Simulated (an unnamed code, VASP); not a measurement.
# MgI2: VASP beside the unnamed code

```
I Mg
1.0
     4.13139    0.00000    0.00000
    -2.06570    3.57789    0.00000
     0.00000    0.00000   30.60000
I Mg
2 1
Direct
  0.33333 0.66667 0.22934
  0.66667 0.33333 0.33928
  0.00000 0.00000 0.28431
```

Alike in both runs: functional PBE; dispersion D3(BJ); k mesh 12 × 12 × 1; occupations gaussian, width 0.03 eV; no spin polarisation.

The unnamed code relaxed the structure, and its values are those at the end. VASP's run is a single point on that final structure, the one shown.

|  | VASP | unnamed code |
| --- | --- | --- |
| version | VASP 6.6.1 | unnamed code |
| potentials or method | VASP PAW PBE potentials, release 64 (I, Mg) | scalar-relativistic, plane waves, PAW |
| plane-wave cutoff (eV) | 520 | 420 |
| valence electrons in the cell | 16 | 44 |

VASP gave:

```
gap on the k mesh at the Fermi level (eV) : 3.62
least direct gap on the mesh (eV)         : 4.07
rms of the force components (eV/Å)        : 0.005
```

Question: Which values does the unnamed code return?

Answer: gap on the k mesh at the Fermi level (eV): 3.64; least direct gap on the mesh (eV): 4.09; rms of the force components (eV/Å): 0.000.

VASP's potentials hold 16 valence electrons a cell and the unnamed code's 44, so a difference there can come from the potentials and not from the codes. The unnamed code's warnings: slab cell height set, structure snapped to symmetry.

Neither program's run includes spin-orbit coupling.

Run times:

|  | VASP | unnamed code |
| --- | --- | --- |
| wall time | not given | 65 s |
| run on | 1 core | 2 threads |
| processor | AMD EPYC 7R13 | Arm Neoverse V1 |
| launch command | `mpirun -np 1 vasp_std > vasp.out` | `dft run input.yaml --threads 2 --pin off --max-ram 5120MiB --backend cpu --events-out ev --progress --plain --runs-dir out` |

Each run was timed once on a shared host, so it is rough. The unnamed code's time covers its whole relaxation, of 6 steps. The unnamed code was a development build.
